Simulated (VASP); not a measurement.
Write the native input for VASP 6.6.1 that does the following.

| Item | Value |
| --- | --- |
| Task | single point |
| Functional | PBE |
| Potentials or basis | VASP PAW PBE potentials, release 64 (Pt, S) |
| Cutoff | 500 eV |
| k mesh | 6 × 6 × 4 |
| Occupations | gaussian, width 0.01 eV |
| Spin | no spin polarisation |
| Dipole correction | no |
| Further INCAR settings | ALGO = Normal; EDIFF = 1e-06; NBANDS = 18 |

The structure of PtS2 lies in POSCAR:

```
PtS2
1.0
    3.5526415808      0.0000000000      0.0000000000
   -1.7763207904      3.0766778595      0.0000000000
    0.0000000000      0.0000000000      5.1227110462
Pt S
1 2
Direct
    0.0000000000      0.0000000000      0.0000000000
    0.3333333333      0.6666666667      0.2392599770
    0.6666666667      0.3333333333      0.7607400230
```

One way to write it, as run:

INCAR

```
ALGO = Normal
EDIFF = 1E-6
ENCUT = 500
GGA = PE
GGA_COMPAT = F
ISIF = 2
ISMEAR = 0
LASPH = T
LCHARG = F
LREAL = F
LWAVE = F
NBANDS = 18
NELM = 120
PREC = Accurate
SIGMA = 0.01
```

KPOINTS

```
k-points
0
Gamma
  6 6 4
```

Potentials or basis: VASP PAW PBE potentials, release 64 (Pt, S).

The run is started by

```sh
$ cat potpaw_PBE.64/Pt/POTCAR potpaw_PBE.64/S/POTCAR > POTCAR
$ mpirun -np 1 vasp_std > vasp.out
```

Results of the run:

```
Pressure               : 3.2 GPa
Largest force          : 0.026 eV/Å
Band gap on the k mesh : 0.85 eV (least direct gap 1.42 eV)
```

Caveat: the cell stands under pressure; spin-orbit coupling is left out, which moves the levels of the heavy elements.

Run time: 21 s on 1 thread of Intel(R) Xeon(R) Processor (Emerald Rapids), on a shared host, peak memory 0.19 GiB.
